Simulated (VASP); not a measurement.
Li2O, 3 atoms in the cell. Symmetry: Fm-3m, No. 225, cubic system. Conventional cell: a = 4.546 Å, b = 4.546 Å, c = 4.546 Å, α = 90.00°, β = 90.00°, γ = 90.00°. Within 2.6 Å of O (site symmetry m-3m) lie 8 Li at 1.97 Å. Li (site symmetry -43m) has 4 O at 1.97 Å and 6 Li at 2.27 Å within 2.6 Å. 

```yaml
Program: VASP 6.6.1
Task: single point
Functional: PBE
Potentials_or_basis: VASP PAW PBE potentials, release 64 (O, Li_sv)
Cutoff: 750 eV
k_mesh: 2 × 2 × 2
Occupations: gaussian, width 0.01 eV
Spin: no spin polarisation
Dipole_correction: no
Further_INCAR_settings: ALGO = Normal; EDIFF = 1e-06; NBANDS = 13
```

Potentials or basis: VASP PAW PBE potentials, release 64 (O, Li_sv).

Run with:

```sh
$ cat potpaw_PBE.64/O/POTCAR potpaw_PBE.64/Li_sv/POTCAR > POTCAR
$ mpirun -np 1 vasp_std > vasp.out
```

Hardware: 1 thread of Intel(R) Xeon(R) 6975P-C (Granite Rapids), with other jobs on the host.

Problem. How long does it take, and how much memory?

Solution. Wall time 2.5 s on 1 thread of Intel(R) Xeon(R) 6975P-C (Granite Rapids), with other jobs on the host, peak memory 0.15 GiB. Counts: scf iterations 13, k points 3.
